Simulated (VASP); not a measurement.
## Mg3ZnTe4: relaxation of cell and atoms with PBE

The system is Mg3ZnTe4.

```
CELL_PARAMETERS angstrom
4.52370 0.00000 0.00000
-2.26185 3.91764 0.00000
0.00000 0.00000 14.87696
ATOMIC_POSITIONS crystal
Mg 0.33333 0.66667 0.00483
Mg 0.33333 0.66667 0.49582
Mg 0.66667 0.33333 0.75037
Zn 0.66667 0.33333 0.25031
Te 0.33333 0.66667 0.19443
Te 0.33333 0.66667 0.68455
Te 0.66667 0.33333 0.43073
Te 0.66667 0.33333 0.93898
```

```
Program                : VASP 6.6.1
Task                   : relaxation of cell and atoms
Functional             : PBE
Potentials or basis    : VASP PAW PBE potentials, release 64 (Mg, Zn, Te)
Cutoff                 : 600 eV
k mesh                 : 6 × 6 × 2
Occupations            : gaussian, width 0.02 eV
Spin                   : no spin polarisation
Dipole correction      : no
Further INCAR settings : ALGO = Normal; EDIFF = 1e-06; IBRION = 2; EDIFFG = -0.01; NSW = 100; ISIF = 3
```

```yaml
Relaxed_volume: 33.25 Å³/atom
Relaxed_cell: a = 4.538 Å, b = 4.538 Å, c = 14.914 Å, α = 90.00°, β = 90.00°, γ = 120.00°
Space_group_after_relaxing_to_0.1_Å: P3m1 (No. 156)
Energy_gained_by_relaxing: 0.3 meV/atom
Ionic_steps: 6
Pressure_after_relaxing: 0.0 GPa
Largest_force_after_relaxing: 0.008 eV/Å
Band_gap_on_the_k_mesh: 1.47 eV
```

Forces on the atoms (eV/Å):
```
Mg   0.000  0.000  0.002
Mg   0.000  0.000 -0.007
Mg   0.000  0.000  0.002
Zn   0.000  0.000 -0.007
Te   0.000  0.000  0.003
Te   0.000  0.000 -0.003
Te   0.000  0.000  0.008
Te   0.000  0.000  0.001
```

Step by step:
| step | energy change (eV) | largest force (eV/Å) | pressure (GPa) | volume (Å³) |
| --- | --- | --- | --- | --- |
| 1 | 0.0000 | 0.0142 | 0.31 | 263.65 |
| 2 | -0.0021 | 0.0129 | -0.02 | 266.08 |
| 3 | -0.0021 | 0.0128 | 0.00 | 265.92 |
| 4 | -0.0021 | 0.0128 | -0.01 | 265.97 |
| 5 | -0.0022 | 0.0108 | -0.01 | 265.97 |
| 6 | -0.0022 | 0.0076 | -0.01 | 265.98 |

Final structure:
```xyz
8
Lattice="4.5379 0.0000 0.0000 -2.2690 3.9300 0.0000 0.0000 0.0000 14.9139" Properties=species:S:1:pos:R:3 pbc="T T T"
Mg    0.0000    2.6200    0.0710
Mg    0.0000    2.6200    7.3922
Mg    2.2690    1.3100   11.1896
Zn    2.2690    1.3100    3.7346
Te    0.0000    2.6200    2.9013
Te    0.0000    2.6200   10.2106
Te    2.2690    1.3100    6.4217
Te    2.2690    1.3100   14.0062
```

Levels at points of the mesh, in eV from the valence-band top:
```tsv
k point	band 19	band 20	band 21	band 22	band 23	band 24
(0.00, 0.00, 0.00)	-0.10	0.00	0.00	1.47	2.56	3.14
(0.50, 0.00, 0.00)	-1.00	-0.97	-0.56	2.41	3.05	3.07
(0.00, 0.00, 0.50)	-0.22	-0.02	-0.02	1.69	3.00	3.07
(0.50, 0.00, 0.50)	-0.90	-0.77	-0.66	2.38	3.02	3.06
```

Wall time 4.1 min on 1 thread of Intel(R) Xeon(R) Platinum 8488C (Sapphire Rapids), on a shared host, peak memory 0.51 GiB.

Caveat: spin-orbit coupling is left out, which moves the levels of the heavy elements. A k mesh can miss the band edges.
